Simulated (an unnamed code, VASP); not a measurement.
# K2S: VASP beside the unnamed code

```
S K
1.0
     0.00000    3.65580    3.65580
     3.65580    0.00000    3.65580
     3.65580    3.65580    0.00000
S K
1 2
Direct
  0.00000 0.00000 0.00000
  0.25000 0.25000 0.25000
  0.75000 0.75000 0.75000
```

Change from the starting cell: volume scaled by 0.9405, PAW files.

Alike in both runs: task electric field gradients; functional PBE; k mesh 10 × 10 × 10; occupations fermi-dirac, width 0.03 eV; no spin polarisation.

|  | VASP | unnamed code |
| --- | --- | --- |
| version | VASP 6.6.1 | unnamed code |
| potentials or method | VASP PAW PBE potentials, release 64 (S, K_sv) | PAW with the unnamed code's default frozen-core files, scalar-relativistic |
| plane-wave cutoff (eV) | 400 | 420 |
| valence electrons in the cell | 24 | 24 |

|  | VASP | unnamed code | unnamed code less VASP |
| --- | --- | --- | --- |
| gap on the k mesh at the Fermi level (eV) | 2.48 | 2.48 | +0.002 |
| pressure (GPa) | 1.3 | 1.3 | -0.06 |

Run times:

|  | VASP | unnamed code |
| --- | --- | --- |
| wall time | not given | 12 s |
| run on | 1 core | 1 thread |
| processor | AMD EPYC 9R45 (Zen 5) | Intel Xeon at 2.5 GHz (Skylake/Cascade Lake) |
| launch command | `mpirun -np 1 vasp_std > vasp.out` | `dft run input.yaml --threads 1 --pin off --max-ram 4096MiB --backend cpu --events-out ev --progress --plain --runs-dir out` |

Each run was timed once on a host shared with other jobs, which can slow it. A time includes anything else that the run computed. The unnamed code was a development build.
